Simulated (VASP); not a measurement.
# InSb: single point with r2SCAN

Crystal: InSb.

```
In Sb
1.0
    -0.03644    3.27587    3.27587
     3.27587   -0.03644    3.27587
     3.27587    3.27587   -0.03644
In Sb
1 1
Direct
  0.99905 0.99905 0.99905
  0.25095 0.25095 0.25095
```

This cell differs from its parent crystal: epitaxial 111 strain +1.0%.

* Program: VASP 6.6.1
* Task: single point
* Functional: r2SCAN
* Potentials or basis: VASP PAW PBE potentials, release 64 (In_d, Sb)
* Cutoff: 520 eV
* k mesh: 6 × 6 × 6
* Occupations: fermi-dirac, width 0.02 eV
* Spin: no spin polarisation
* Dipole correction: no
* Further INCAR settings: ALGO = Normal; EDIFF = 1e-06; NBANDS = 16

- Pressure: -0.6 GPa
- Largest force: 0.006 eV/Å
- Band gap on the k mesh: 0.12 eV, direct

Forces on the atoms (eV/Å):
```
In  -0.003 -0.003 -0.003
Sb   0.003  0.003  0.003
```

Stress tensor (GPa, compression positive):
```
-0.55  0.28  0.28
 0.28 -0.55  0.28
 0.28  0.28 -0.55
```

Levels at points of the mesh, in eV from the valence-band top:
```tsv
k point	band 5	band 6	band 7	band 8	band 9	band 10	band 11	band 12	band 13	band 14
(0.00, 0.00, 0.00)	-14.88	-10.76	-0.05	0.00	0.00	0.12	3.22	3.22	3.34	6.16
(0.50, 0.00, 0.00)	-14.88	-9.46	-5.51	-0.95	-0.88	0.82	4.14	4.16	6.54	8.56
(0.50, 0.50, 0.00)	-14.87	-8.85	-5.82	-2.20	-2.10	1.56	1.73	8.41	8.49	9.15
(0.50, 0.50, 0.50)	-14.88	-9.39	-5.47	-1.00	-1.00	0.63	4.06	4.06	6.44	8.70
```

It took 2.3 min on 1 thread of Intel(R) Xeon(R) Platinum 8259CL CPU @ 2.50GHz (Skylake/Cascade Lake) (shared host), peak memory 0.23 GiB.

Caveat: the cell differs from its parent crystal (epitaxial 111 strain +1.0%); the PAW data sets were made with another functional, which shifts forces and pressure a little; spin-orbit coupling is left out, which moves the levels of the heavy elements.
